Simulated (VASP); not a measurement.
Write the native input for VASP 6.6.1 that does the following.

```yaml
Task: single point
Functional: PBE
Potentials_or_basis: VASP PAW PBE potentials, release 64 (B, P)
Cutoff: 500 eV
k_mesh: 8 × 8 × 8
Occupations: fermi-dirac, width 0.05 eV
Spin: no spin polarisation
Dipole_correction: no
Further_INCAR_settings: ALGO = Normal; EDIFF = 1e-06; NBANDS = 11
```

The structure of BP lies in POSCAR:

```
BP
1.0
    0.0075633333      2.2690000000      2.2690000000
    2.2690000000      0.0075633333      2.2690000000
    2.2765633333      2.2765633333      0.0000000000
B P
1 1
Direct
    0.0000000000      0.0000000000      0.0000000000
    0.2500000000      0.2500000000      0.2500000000
```

The input as run:

INCAR

```
PREC = Accurate
ENCUT = 500
EDIFF = 1E-6
ISMEAR = -1
SIGMA = 0.05
LREAL = False
LASPH = True
NELM = 120
ALGO = Normal
ISIF = 2
LWAVE = False
LCHARG = False
GGA = PE
NBANDS = 11
GGA_COMPAT = False
```

KPOINTS

```
Automatic mesh
0
Gamma
  8 8 8
```

Potentials or basis: VASP PAW PBE potentials, release 64 (B, P).

Run with:

```sh
$ cat potpaw_PBE.64/B/POTCAR potpaw_PBE.64/P/POTCAR > POTCAR
$ mpirun -np 1 vasp_std > vasp.out
```

It gave:

| Property | Result |
| --- | --- |
| Pressure | 0.9 GPa |
| Largest force | 0.048 eV/Å |
| Band gap on the k mesh | 1.26 eV (least direct gap 3.32 eV) |

Run time: 12 s on 1 thread of Intel(R) Xeon(R) Platinum 8259CL CPU @ 2.50GHz (Skylake/Cascade Lake) (shared host), peak memory 0.15 GiB.
